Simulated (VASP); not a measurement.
Here is a VASP 6.6.1 calculation.

File INCAR:

```
ALGO = Normal
EDIFF = 1E-6
ENCUT = 520
GGA = PE
ISIF = 2
ISMEAR = 0
LASPH = T
LCHARG = F
LREAL = F
LWAVE = F
NBANDS = 30
NELM = 60
PREC = Accurate
SIGMA = 0.1
```

The input KPOINTS:

```
k-points
0
Gamma
  4 4 4
```

File POSCAR:

```
ScSi3C4
1.0
    4.9162843600      0.0000000000      0.0000000000
    0.0000000000      4.9162843600      0.0000000000
    0.0000000000      0.0000000000      4.9162843600
Sc Si C
1 3 4
Direct
    0.0000000000      0.0000000000      0.0000000000
    0.0000000000      0.5000000000      0.5000000000
    0.5000000000      0.0000000000      0.5000000000
    0.5000000000      0.5000000000      0.0000000000
    0.2626802000      0.2626802000      0.2626802000
    0.7373198000      0.7373198000      0.2626802000
    0.2626802000      0.7373198000      0.7373198000
    0.7373198000      0.2626802000      0.7373198000
```

Potentials or basis: VASP PAW PBE potentials, release 64 (Sc_sv, Si, C).

Launch:

```bash
$ cat potpaw_PBE.64/Sc_sv/POTCAR potpaw_PBE.64/Si/POTCAR potpaw_PBE.64/C/POTCAR > POTCAR
$ mpirun -np 1 vasp_std > vasp.out
```

(1) Predict the pressure.

(2) Predict the largest force.

(3) What does it give for the band gap on the k mesh?

Answers

(1) -24.5 GPa.

(2) 0.955 eV/Å.

(3) zero (an odd number of electrons rules out a gap without spin polarisation).

Caveat: the cell stands under tension; an odd number of electrons without spin polarisation forces a metal; a magnetic or distorted state may lie lower.

Time and hardware: the PBE single point behind this (8 atoms in its input) took 17 s of wall time on one MPI rank of Intel Xeon 6975P-C (Granite Rapids). The host was shared with other jobs.
